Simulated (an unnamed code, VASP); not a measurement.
**Y3F2 in VASP and in the unnamed code**

```xyz
5
Lattice="1.8568 1.0721 8.6074 -1.8568 1.0721 8.6074 0.0000 -2.1441 8.6074" Properties=species:S:1:pos:R:3 pbc="T T T"
Y     0.0000    0.0000    0.0000
Y     0.0000    0.0000    5.4098
Y     0.0000    0.0000   20.4125
F     0.0000    0.0000   10.3289
F     0.0000    0.0000   15.4934
```

Alike in both runs: task single point; functional PBE; k mesh 6 × 6 × 6; occupations gaussian, width 0.1 eV; no spin polarisation.

|  | VASP | unnamed code |
| --- | --- | --- |
| version | VASP 6.6.1 | unnamed code |
| potentials or method | VASP PAW PBE potentials, release 64 (Y_sv, F) | scalar-relativistic, plane waves, PAW |
| plane-wave cutoff (eV) | 520 | 420 |
| valence electrons in the cell | 47 | 47 |

```tsv
	VASP	unnamed code	unnamed code less VASP
gap on the k mesh at the Fermi level (eV)	none	none	-
pressure (GPa)	1.3	1.4	+0.16
traceless stress, the component that is largest in VASP (GPa)	6.13	6.13	-0.003
rms of the force components (eV/Å)	1.030	1.035	+0.0048
```

Atom by atom the forces differ by 0.005 eV/Å (rms over components). A gap of «none» marks a metal or a gap that the smearing closes.

Time and hardware:

|  | VASP | unnamed code |
| --- | --- | --- |
| wall time | not given | 5.9 s |
| run on | 1 core | 1 thread |
| processor | AMD EPYC 7R13 | Intel Xeon Platinum 8259CL (Skylake/Cascade Lake) |
| launch command | `mpirun -np 1 vasp_std > vasp.out` | `dft run input.yaml --threads 1 --pin off --max-ram 2560MiB --backend cpu --events-out ev --progress --plain --runs-dir out` |

Each run was timed once on a host shared with other jobs, which can slow it. A time includes anything else that the run computed. The unnamed code was a development build. These times show the scale of the cost.
